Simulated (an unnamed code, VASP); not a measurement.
This is a calculation of MoS2 for the unnamed code.

Contents of input.yaml:

```yaml
crystal:
  lattice:
    - [3.1615794509, 0.0, 0.0]
    - [-1.5807897255, 2.7380081205, 0.0]
    - [0.0, 0.0, 6.1836112739]
  atoms:
    - { symbol: Mo, position: [0.0, 0.0, 0.5] }
    - { symbol: S, position: [0.6666666667, 0.3333333333, 0.74468068] }
    - { symbol: S, position: [0.3333333333, 0.6666666667, 0.25531932] }
hamiltonian:
  xc: r2scan
  pseudopotentials: { kind: paw }
kpoints:
  mp_grid: { grid: [9, 9, 4] }
scf:
  occupations: { method: fermi_dirac, width: 0.05 }
output:
  forces: true
  stress: true
  eigenvalues: true
```

Potentials or basis: unnamed-code PAW.

Launch:

```console
$ dft run input.yaml --threads 2 --pin off --max-ram 5632MiB --backend cpu --events-out ev --progress --plain --runs-dir out
```

Question: Set up the same calculation for VASP 6.6.1. Potentials there: VASP PAW PBE potentials, release 64 (Mo_sv, S).

Answer: As run (the cutoff follows the program's own potentials):

POSCAR

```
MoS2
1.0
    3.1615794509      0.0000000000      0.0000000000
   -1.5807897255      2.7380081205      0.0000000000
    0.0000000000      0.0000000000      6.1836112739
Mo S
1 2
Direct
    0.0000000000      0.0000000000      0.5000000000
    0.6666666667      0.3333333333      0.7446806800
    0.3333333333      0.6666666667      0.2553193200
```

The input INCAR.step1:

```
SYSTEM = MoS2
PREC = Accurate ; ENCUT = 520
ISMEAR = -1 ; SIGMA = 0.05
LREAL = .FALSE. ; LASPH = .TRUE.
NELM = 80 ; NBANDS = 20
GGA = PE ; ALGO = Normal
EDIFF = 1E-4 ; LWAVE = .TRUE.
LCHARG = .FALSE.
```

The input INCAR.step2:

```
SYSTEM = MoS2
PREC = Accurate ; ENCUT = 520
EDIFF = 1E-6 ; ISMEAR = -1
SIGMA = 0.05 ; LREAL = .FALSE.
LASPH = .TRUE. ; NELM = 80
ALGO = Normal ; ISIF = 2
LWAVE = .FALSE. ; LCHARG = .FALSE.
METAGGA = R2SCAN ; LMIXTAU = .TRUE.
NBANDS = 20 ; ISTART = 1
```

Contents of KPOINTS:

```
Automatic mesh
0
G
  9 9 4
  0 0 0
```

Potentials or basis: VASP PAW PBE potentials, release 64 (Mo_sv, S).

The run is started by

```console
$ cat potpaw_PBE.64/Mo_sv/POTCAR potpaw_PBE.64/S/POTCAR > POTCAR
$ cp INCAR.step1 INCAR
$ mpirun -np 1 vasp_std > vasp.out
$ cp INCAR.step2 INCAR
$ mpirun -np 1 vasp_std > vasp.out
```

Both were run:

|  | VASP | unnamed code | unnamed code less VASP |
| --- | --- | --- | --- |
| gap on the k mesh at the Fermi level (eV) | none | none | - |
| pressure (GPa) | 9.7 | 9.7 | -0.05 |
| traceless stress, the component that is largest in VASP (GPa) | 1.10 | 1.12 | +0.015 |
| rms of the force components (eV/Å) | 0.555 | 0.552 | -0.0027 |

VASP's potentials were made for PBE, not for r2SCAN. Atom by atom the forces differ by 0.003 eV/Å (rms over components). A gap of «none» marks a metal or a gap that the smearing closes. The functional is the same, so the differences come from potentials, cutoffs and numerics.

Time and hardware:

- unnamed code: 1.4 s of wall time on 2 threads of an Intel Xeon 6975P-C (Granite Rapids), started by `dft run input.yaml --threads 2 --pin off --max-ram 5632MiB --backend cpu --events-out ev --progress --plain --runs-dir out`.

Each time is that of a single run on a shared host, so it is rough. A time includes anything else that the run computed. The unnamed code was a development build. These times show the scale of the cost.
